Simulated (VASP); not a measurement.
## Si4Ge2Ru: relaxation of cell and atoms with PBE

The system is Si4Ge2Ru.

```
CELL_PARAMETERS angstrom
3.75500 -3.23000 0.00000
3.75500 3.23000 0.00000
0.00000 0.00000 8.82000
ATOMIC_POSITIONS crystal
Si 0.13900 0.86100 0.40000
Si 0.13900 0.86100 0.10000
Si 0.86100 0.13900 0.60000
Si 0.86100 0.13900 0.90000
Si 0.39600 0.96800 0.75000
Si 0.03200 0.60400 0.75000
Si 0.96800 0.39600 0.25000
Si 0.60400 0.03200 0.25000
Ge 0.67400 0.67400 0.50000
Ge 0.67400 0.67400 0.00000
Ge 0.32600 0.32600 0.50000
Ge 0.32600 0.32600 0.00000
Ru 0.45700 0.54300 0.25000
Ru 0.54300 0.45700 0.75000
```

| Quantity | Value |
| --- | --- |
| Program | VASP 6.6.1 |
| Task | relaxation of cell and atoms |
| Functional | PBE |
| Potentials or basis | VASP PAW PBE potentials, release 64 (Si, Ge_d, Ru_pv) |
| Cutoff | 500 eV |
| k mesh | 3 × 3 × 2 |
| Occupations | gaussian, width 0.2 eV |
| Spin | no spin polarisation |
| Dipole correction | no |
| Further INCAR settings | ALGO = Normal; EDIFF = 1e-07; IBRION = 2; EDIFFG = -0.08; NSW = 36; ISIF = 3 |

- Relaxed volume: 15.81 Å³/atom
- Relaxed cell: a = 4.924 Å, b = 4.924 Å, c = 9.608 Å, α = 90.00°, β = 90.00°, γ = 71.81°
- Space group after relaxing (to 0.1 Å): Cmcm (No. 63)
- Energy gained by relaxing: 253.9 meV/atom
- Ionic steps: 33
- Pressure after relaxing: -0.5 GPa
- Largest force after relaxing: 0.050 eV/Å
- Band gap on the k mesh: zero (bands 58 and 59 overlap by 0.44 eV)

Forces on the atoms (eV/Å):
```
Si   0.000  0.012 -0.016
Si   0.000  0.012  0.016
Si   0.000 -0.012  0.016
Si   0.000 -0.012 -0.016
Si  -0.031  0.013  0.000
Si   0.031  0.013  0.000
Si  -0.031 -0.013  0.000
Si   0.031 -0.013  0.000
Ge   0.041  0.000  0.000
Ge   0.041  0.000  0.000
Ge  -0.041  0.000  0.000
Ge  -0.041  0.000  0.000
Ru   0.000  0.050  0.000
Ru   0.000 -0.050  0.000
```

Stress tensor (GPa, compression positive):
```
-0.79  0.00  0.00
 0.00 -0.51  0.00
 0.00  0.00 -0.23
```

Step by step:
```
step  energy change (eV)  largest force (eV/Å)  pressure (GPa)  volume (Å³)
   1              0.0000                1.6913            8.13       213.95
   2             -0.7763                0.5708           -5.46       238.77
   3             -0.8420                0.5957           -2.99       232.87
   4             -1.2322                0.7156           -1.55       228.14
   5             -1.7063                1.3109            5.40       213.50
   6             -1.7170                1.2586            3.59       216.49
   7             -1.9258                1.1650            3.17       216.78
   8             -2.1679                0.9138            3.19       217.29
   9             -2.3675                0.8505            1.16       220.55
  10             -2.5811                0.6634           -3.81       230.42
  11             -2.7569                0.5384           -2.81       228.11
  12             -2.9065                0.7726            0.43       222.33
  13             -2.9133                0.6648           -0.24       223.40
  14             -3.0046                0.5333            0.12       222.29
  15             -3.0996                0.7853            1.51       219.20
  16             -3.1608                0.6626            0.74       220.17
  17             -3.2179                0.5642           -0.76       222.33
  18             -3.2625                0.4391           -0.35       221.39
  19             -3.3107                0.3148            0.76       219.16
  20             -3.3329                0.2254            0.14       220.57
  21             -3.3397                0.2174           -0.41       221.89
  22             -3.3577                0.1968           -0.29       221.67
  23             -3.3874                0.2607            0.12       221.04
  24             -3.4047                0.1544            0.02       221.05
  25             -3.4339                0.2866           -0.29       221.10
  26             -3.4356                0.4099           -0.37       221.11
  27             -3.4474                0.4303           -0.28       220.86
  28             -3.4773                0.4863            0.01       220.11
  29             -3.4935                0.5627            0.79       218.57
  30             -3.5176                0.4349            0.72       218.77
  31             -3.5333                0.2947            0.66       219.09
  32             -3.5453                0.2221            0.30       219.76
  33             -3.5551                0.0500           -0.51       221.35
```

Final structure:
```xyz
14
Lattice="3.9887 -2.8879 0.0000 3.9887 2.8879 0.0000 0.0000 0.0000 9.6082" Properties=species:S:1:pos:R:3 pbc="T T T"
Si    3.9887    2.8131    3.6399
Si    3.9887    2.8131    1.1642
Si    3.9887   -2.8131    5.9683
Si    3.9887   -2.8131    8.4440
Si    5.5245    1.4064    7.2061
Si    2.4529    1.4064    7.2061
Si    5.5245   -1.4064    2.4020
Si    2.4529   -1.4064    2.4020
Ge    5.3611    0.0000    4.8041
Ge    5.3611    0.0000    0.0000
Ge    2.6163    0.0000    4.8041
Ge    2.6163    0.0000    0.0000
Ru    3.9887    0.7192    2.4020
Ru    3.9887   -0.7192    7.2061
```

Levels at points of the mesh, in eV from the Fermi level:
| k point | band 55 | band 56 | band 57 | band 58 | band 59 | band 60 | band 61 | band 62 |
| --- | --- | --- | --- | --- | --- | --- | --- | --- |
| (0.00, 0.00, 0.00) | -1.58 | -1.53 | -1.29 | -0.99 | -0.16 | -0.07 | 0.22 | 0.75 |
| (0.00, 0.00, 0.50) | -1.96 | -1.96 | -1.17 | -1.17 | -0.15 | -0.15 | 0.92 | 0.92 |

Run time: 72 min on 1 thread of Oxide Virtual Turin-like Processor, on a shared host, peak memory 0.28 GiB.

Caveat: the k points lie up to 0.45 Å⁻¹ apart in the final cell; the relaxation stopped at a loose force limit of 0.08 eV/Å, so its end isn't a converged minimum.
